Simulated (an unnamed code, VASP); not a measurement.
## One calculation of Ca2Si3N3, two programs

```
Ca Si N
1.0
    10.20851    0.00000    0.00000
     0.00000    2.46705    4.20450
     0.00000   -2.46705    4.20450
Ca Si N
2 3 3
Cartesian
  8.3486 0.0000 3.4092
  1.8599 0.0000 3.4092
  8.7359 0.0000 0.7426
  1.4726 0.0000 0.7426
  0.0000 0.0000 6.3092
  1.3796 0.0000 7.4398
  8.8289 0.0000 7.4398
  0.0000 0.0000 1.7893
```

Alike in both runs: functional PBE; k mesh 4 × 8 × 8; occupations gaussian, width 0.1 eV; no spin polarisation.

The unnamed code relaxed the structure, and its values are those at the end. VASP's run is a single point on that final structure, the one shown.

```csv
,VASP,unnamed code
version,VASP 6.6.1,unnamed code
potentials or method,"VASP PAW PBE potentials, release 64 (Ca_sv, Si, N)","scalar-relativistic, plane waves, PAW"
plane-wave cutoff (eV),520,420
valence electrons in the cell,47,47
```

|  | VASP | unnamed code | unnamed code less VASP |
| --- | --- | --- | --- |
| gap on the k mesh at the Fermi level (eV) | none | none | - |
| pressure (GPa) | 0.1 | 0.0 | -0.06 |
| rms of the force components (eV/Å) | 0.011 | 0.001 | -0.0106 |

A gap of «none» marks a metal or a gap that the smearing closes. The functional is the same, so the differences come from potentials, cutoffs and numerics. The unnamed code's warnings: xc potential rough in thin density.

How long it took:

|  | unnamed code | VASP |
| --- | --- | --- |
| wall time | 88 s | not given |
| run on | 1 thread | 1 core |
| processor | Intel Xeon Platinum 8488C (Sapphire Rapids) | Intel Xeon 8259CL |
| launch command | `dft run input.yaml --threads 1 --pin off --max-ram 2560MiB --backend cpu --events-out ev --progress --plain --runs-dir out` | `mpirun -np 1 vasp_std > vasp.out` |

Each time is that of a single run on a host shared with other jobs, which can slow it. The unnamed code's time covers its whole relaxation, of 2 steps. The unnamed code was a development build. These times show the scale of the cost.
